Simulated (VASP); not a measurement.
A run of VASP 6.6.1 is set up as follows.

Contents of INCAR:

```
SYSTEM = SnO2
PREC = Accurate
ENCUT = 520
EDIFF = 1E-6
ISMEAR = 0
SIGMA = 0.011
LREAL = .FALSE.
LASPH = .TRUE.
NELM = 60
ALGO = Normal
ISIF = 2
LWAVE = .FALSE.
LCHARG = .FALSE.
GGA = PE
NBANDS = 20
```

Contents of KPOINTS:

```
regular mesh
0
G
  10 10 10
  0 0 0
```

POSCAR

```
SnO2
1.0
    1.6170930752      0.9336291223      4.8005925840
   -1.6170930752      0.9336291223      4.8005925840
    0.0000000000     -1.8672582446      4.8005925840
Sn O
1 2
Direct
    0.5000000000      0.5000000000      0.5000000000
    0.7628300000      0.7628300000      0.7628300000
    0.2371700000      0.2371700000      0.2371700000
```

Potentials or basis: VASP PAW PBE potentials, release 64 (Sn_d, O).

Run with:

```console
$ cat potpaw_PBE.64/Sn_d/POTCAR potpaw_PBE.64/O/POTCAR > POTCAR
$ mpirun -np 1 vasp_std > vasp.out
```

Question: Estimate the band gap on the k mesh.

Answer: 1.91 eV (least direct gap 2.03 eV).

Question: What does it give for the largest force?

Answer: 0.083 eV/Å.

Stress tensor (GPa, compression positive):
```
 0.24  0.00  0.00
 0.00  0.24  0.00
 0.00  0.00 -0.57
```

Caveat: spin-orbit coupling is left out, which moves the levels of the heavy elements. A k mesh can miss the band edges.

Time and hardware: the PBE single point behind this (3 atoms in its input) took 86 s of wall time on one MPI rank of Intel Xeon 6975P-C (Granite Rapids). The host was shared with other jobs.
